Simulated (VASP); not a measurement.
# Ti in VASP: notebook

Runs on Ti. Level: PBE. Tasks: electric field gradients.

Everything below comes from runs of VASP 6.6.1. Logs are shortened: lines on timing, memory, paths and dates and some standing lists are left out, and cuts for length are marked.

**1. The cell of the first run**

The structure is tetragonal, space group P4/mmm (No. 123). The conventional cell has a = 2.680 Å, b = 2.680 Å, c = 2.640 Å, α = 90.00°, β = 90.00°, γ = 90.00°. Within 3.5 Å of Ti (site symmetry 4/mmm) lie 6 Ti at 2.64 to 2.68 Å.

This isn't the form of Ti at room conditions, which is hcp.

**2. Electric field gradients, PBE (x and y stretched by +1.5 %, z held)**

File INCAR:

```
SYSTEM = Ti
  ALGO = Normal
  EDIFF = 1E-8
  ENCUT = 520
  GGA = PE
  ISIF = 2
  ISMEAR = -1
  LASPH = .TRUE.
  LCHARG = .FALSE.
  LEFG = .TRUE.
  LREAL = .FALSE.
  LWAVE = .FALSE.
  NBANDS = 12
  NELM = 60
  PREC = Accurate
  SIGMA = 0.05
```

File KPOINTS:

```
k-points
0
G
  15 15 15
  0 0 0
```

File POSCAR:

```
Ti
1.0
    2.6800673601      0.0000000000      0.0000000000
    0.0000000000      2.6800673601      0.0000000000
    0.0000000000      0.0000000000      2.6404604533
Ti
1
Direct
    0.0000000000      0.0000000000      0.0000000000
```

Potentials or basis: VASP PAW PBE potentials, release 64 (Ti_sv).

The run is started by

```bash
cat potpaw_PBE.64/Ti_sv/POTCAR > POTCAR
mpirun -np 1 vasp_std > vasp.out
```

OUTCAR:

```text
SYSTEM = Ti
   EDIFF = 1E-8
   ENCUT = 520
   GGA = PE
   ISIF = 2
   ISMEAR = -1
   LASPH = .TRUE.
   LREAL = .FALSE.
   NELM = 60
   PREC = Accurate

 ion  position               nearest neighbor table
   1  0.000  0.000  0.000-

  LATTYP: Found a simple tetragonal cell.
 ALAT       =     2.6800673601
 C/A-ratio  =     0.9852216749

  Lattice vectors:

 A1 = (   2.6800673601,   0.0000000000,   0.0000000000)
 A2 = (   0.0000000000,   2.6800673601,   0.0000000000)
 A3 = (   0.0000000000,   0.0000000000,   2.6404604533)

Analysis of symmetry for initial positions (statically):
=====================================================================
 Subroutine PRICEL returns:
 Original cell was already a primitive cell.

 Routine SETGRP: Setting up the symmetry group for a
 simple tetragonal supercell.

 Subroutine GETGRP returns: Found 16 space group operations
 (whereof 16 operations were pure point group operations)
 out of a pool of 16 trial point group operations.

The static configuration has the point symmetry D_4h.

Analysis of symmetry for dynamics (positions and initial velocities):
=====================================================================
 Subroutine PRICEL returns:
 Original cell was already a primitive cell.

 Routine SETGRP: Setting up the symmetry group for a
 simple tetragonal supercell.

 Subroutine GETGRP returns: Found 16 space group operations
 (whereof 16 operations were pure point group operations)
 out of a pool of 16 trial point group operations.

The dynamic configuration has the point symmetry D_4h.

 Subroutine INISYM returns: Found 16 space group operations
 (whereof 16 operations are pure point group operations),
 and found     1 'primitive' translations

----------------------------------------------------------------------------------------

                                     Primitive cell

  volume of cell :      18.9658

  direct lattice vectors                    reciprocal lattice vectors
     2.680067360  0.000000000  0.000000000     0.373124950  0.000000000  0.000000000
     0.000000000  2.680067360  0.000000000     0.000000000  0.373124950  0.000000000
     0.000000000  0.000000000  2.640460453     0.000000000  0.000000000  0.378721824

  length of vectors
     2.680067360  2.680067360  2.640460453     0.373124950  0.373124950  0.378721824

  position of ions in fractional coordinates (direct lattice)
     0.000000000  0.000000000  0.000000000

  ion indices of the primitive-cell ions
   primitive index   ion index
                 1           1

----------------------------------------------------------------------------------------

 KPOINTS: k-points

Automatic generation of k-mesh.
 Grid dimensions read from file:
 generate k-points for:   15   15   15

 Generating k-lattice:

  Cartesian coordinates                     Fractional coordinates (reciprocal lattice)
     0.024874997  0.000000000  0.000000000     0.066666667  0.000000000  0.000000000
     0.000000000  0.024874997  0.000000000     0.000000000  0.066666667  0.000000000
     0.000000000  0.000000000  0.025248122     0.000000000  0.000000000  0.066666667

  Length of vectors
     0.024874997  0.024874997  0.025248122

  Shift w.r.t. Gamma in fractional coordinates (k-lattice)
     0.000000000  0.000000000  0.000000000

 Subroutine IBZKPT returns following result:
 ===========================================

 Found    288 irreducible k-points:

 Following reciprocal coordinates:
            Coordinates               Weight
  0.000000  0.000000  0.000000      1.000000
  0.066667  0.000000  0.000000      4.000000
  0.133333  0.000000  0.000000      4.000000
  0.200000  0.000000  0.000000      4.000000
  0.266667  0.000000  0.000000      4.000000
  0.333333  0.000000  0.000000      4.000000
[... 16 lines left out ...]
  0.266667  0.200000  0.000000      8.000000
  0.333333  0.200000  0.000000      8.000000
 [... further k-points ...]
   k-points           NKPTS =    288   k-points in BZ     NKDIM =    288   number of bands    NBANDS=     12
   number of dos      NEDOS =    301   number of ions     NIONS =      1
   total plane-waves  NPLWV =   8000
   dimension x,y,z NGX =    20 NGY =   20 NGZ =   20
   dimension x,y,z NGXF=    40 NGYF=   40 NGZF=   40
   ions per type =               1
   NGX,Y,Z   is equivalent  to a cutoff of  12.41, 12.41, 12.59 a.u.
   NGXF,Y,Z  is equivalent  to a cutoff of  24.81, 24.81, 25.18 a.u.
 SYSTEM =  Ti
   PREC   = accura    normal or accurate (medium, high low for compatibility)
   ISTART =      0    job   : 0-new  1-cont  2-samecut
   ICHARG =      2    charge: 1-file 2-atom 10-const
   ISPIN  =      1    spin polarized calculation?
   LNONCOLLINEAR =      F non collinear calculations
   LSORBIT =      F    spin-orbit coupling
   LASPH  =      T    aspherical Exc in radial PAW
   ENCUT  =  520.0 eV  38.22 Ry    6.18 a.u.   4.98  4.98  4.91*2*pi/ulx,y,z
   NELM   =     60;   NELMIN=  2; NELMDL= -5     # of ELM steps
   EDIFF  = 0.1E-07   stopping-criterion for ELM
   LREAL  =      F    real-space projection
   EDIFFG = 0.1E-06   stopping-criterion for IOM
   NSW    =      0    number of steps for IOM
   IBRION =     -1    ionic relax: 0-MD 1-quasi-New 2-CG
   NFREE  =      0    steps in history (QN), initial steepest desc. (CG)
   ISIF   =      2    stress and relaxation
   ISYM   =      2    0-nonsym 1-usesym 2-fastsym
   POTIM  = 0.5000    time-step for ionic-motion
   TEBEG  =    0.0;   TEEND  =   0.0 temperature during run
   PSTRESS=    0.0 pullay stress
   NELECT =      12.0000    total number of electrons
   NUPDOWN=      -1.0000    fix difference up-down
   EMIN   =  10.00;   EMAX   =-10.00  energy-range for DOS
   EFERMI =   0.00;   METHOD = LEGACY
   ISMEAR =    -1;   SIGMA  =   0.05  broadening in eV -4-tet -1-fermi 0-gaus
   EFERMI_NEDOS =   21; number of points for ismear=-14 and -15
   IALGO  =     38    algorithm
   IMIX   =      4    mixing-type and parameters
     AMIX     =   0.40;   BMIX     =  1.00
     AMIX_MAG =   1.60;   BMIX_MAG =  1.00
  volume/ion in A,a.u.               =      18.97       127.99
  Fermi-wavevector in a.u.,A,eV,Ry     =   1.405438  2.655892 26.874972  1.975255
  Thomas-Fermi vector in A             =   2.527899
   LORBIT       =      0    0 simple, 1 ext, 2 COOP (PROOUT), +10 PAW based schemes
   GGA     = PE    functional components
   LHFCALC =     F    Hartree Fock is set to
   AEXX    =    0.0000 exact exchange contribution
   IVDW    =     0    specifies the selected vdW correction
   LEPSILON=     F    determine dielectric tensor
   LRPA    =     F    only Hartree local field effects (RPA)
 non-spin polarized calculation
  energy-cutoff  :      520.00
  volume of cell :       18.97
 maximum number of plane-waves:       523
 NGX is ok and might be reduce to    20
   NGX =  9   NGY =  9   NGZ =  9

 number of electron      11.9999997 magnetization

 Free energy of the ion-electron system (eV)
  ---------------------------------------------------
  ext. energy  EPLUGINS =         0.00000000
  ---------------------------------------------------
  free energy    TOTEN  =        -7.00413191 eV

  energy without entropy =       -6.98360150  energy(sigma->0) =       -6.99386671

 E-fermi :   7.2235     XC(G=0): -10.9832

 val. band max:        7.2158636356   @ k =   0.1333   0.0000   0.4000
 cond. band min:       7.2237915573   @ k =   0.1333   0.1333   0.4000
 fundamental gap:      0.0079279217
 Fermi energy:         7.2235039118

 k-point     1 :       0.0000    0.0000    0.0000
  band No.  band energies     occupation
      1     -49.3684      2.00000
      2     -25.2123      2.00000
      3     -25.2123      2.00000
      4     -25.1612      2.00000
      5       1.5955      2.00000
      6       6.0034      2.00000
      7       6.0215      2.00000
      8      10.9591      0.00000
      9      11.0383      0.00000
     10      11.0383      0.00000
     11      22.3983      0.00000
     12      22.3983      0.00000

 k-point     2 :       0.0667    0.0000    0.0000
  band No.  band energies     occupation
      1     -49.3639      2.00000
      2     -25.2463      2.00000
      3     -25.2094      2.00000
      4     -25.1584      2.00000
      5       1.7065      2.00000
      6       6.0329      2.00000
      7       6.0936      2.00000
      8      10.8675      0.00000
      9      10.9511      0.00000
     10      11.0448      0.00000
     11      21.5166      0.00000
     12      22.5779      0.00000
[... 316 lines left out ...]
 k-point    24 :       0.3333    0.2000    0.0000
  band No.  band energies     occupation
      1     -49.2547      2.00000
      2     -25.7507      2.00000
      3     -25.4181      2.00000
      4     -25.0906      2.00000
      5       4.5864      2.00000
      6       6.6913      1.99995
      7       7.6372      0.00051
      8       9.3962      0.00000
      9       9.8303      0.00000
     10      10.5828      0.00000
     11      15.8832      0.00000
     12      20.6555      0.00000

 [... further k-points ...]

------------------------ aborting loop because EDIFF is reached ----------------------------------------

  FORCE on cell =-STRESS in cart. coord.  units (eV):
  Direction    XX          YY          ZZ          XY          YZ          ZX
  --------------------------------------------------------------------------------------
  -------------------------------------------------------------------------------------
  Total       -0.2564127     -0.2564127     -0.2960547      0.0000000     -0.0000000      0.0000000
  in kB      -21.6610222    -21.6610222    -25.0098699      0.0000000     -0.0000000      0.0000000
  external PRESSURE =     -22.7773048 kB  Pullay stress =       0.0000000 kB

 VOLUME and BASIS-vectors are now :
 -----------------------------------------------------------------------------
  energy-cutoff  :      520.00
  volume of cell :       18.97
      direct lattice vectors                 reciprocal lattice vectors
     2.680067360  0.000000000  0.000000000     0.373124950  0.000000000  0.000000000
     0.000000000  2.680067360  0.000000000     0.000000000  0.373124950  0.000000000
     0.000000000  0.000000000  2.640460453     0.000000000  0.000000000  0.378721824

 POSITION                                       TOTAL-FORCE (eV/Angst)
 -----------------------------------------------------------------------------------
      0.00000      0.00000      0.00000         0.000000      0.000000      0.000000
 -----------------------------------------------------------------------------------
    total drift:                               -0.000000      0.000000      0.000000

  FREE ENERGIE OF THE ION-ELECTRON SYSTEM (eV)
  ---------------------------------------------------
  free  energy   TOTEN  =        -7.0041319120 eV

  energy  without entropy=       -6.9836015026  energy(sigma->0) =       -6.99386671

 Electric field gradients (V/A^2)
---------------------------------------------------------------------
 ion       V_xx      V_yy      V_zz      V_xy      V_xz      V_yz
---------------------------------------------------------------------
   1      -2.591    -2.591     5.183     0.000    -0.000     0.000
---------------------------------------------------------------------

 Electric field gradients after diagonalization (V/A^2)
 (convention: |V_zz| > |V_xx| > |V_yy|)
----------------------------------------------------------------------
 ion       V_xx      V_yy      V_zz     asymmetry (V_yy - V_xx)/ V_zz
----------------------------------------------------------------------
   1      -2.591    -2.591     5.183       0.000
----------------------------------------------------------------------

           NMR quadrupolar parameters

 Cq : quadrupolar parameter    Cq=e*Q*V_zz/h
 eta: asymmetry parameters     (V_yy - V_xx)/ V_zz
 Q  : nuclear electric quadrupole moment in mb (millibarn)
----------------------------------------------------------------------
 ion       Cq(MHz)       eta       Q (mb)
----------------------------------------------------------------------
   1       0.013       0.000       1.000
----------------------------------------------------------------------
```

Wall time 72 s (1 thread of Intel Xeon 8259CL, shared host); peak memory 0.17 GiB.

Results:

* Free energy: -7.0041 eV
* Pressure: -2.3 GPa
* Band gap on the k mesh: zero (bands 6 and 7 overlap by 1.82 eV)
* Largest electric field gradient by atom: Ti +5.2 V/Å²

Electric field gradients, principal values (V/Å²):
| atom | least | middle | greatest (by size) |
| --- | --- | --- | --- |
| 1 Ti | -2.591 | -2.591 | 5.183 |

Caveat: the cell differs from its parent crystal (x and y stretched by +1.5 %, z held); without QUAD_EFG the Cq values of the log hold for a quadrupole moment of 1 mb, not for the nuclei.

(Continued in part 2 of 2.)
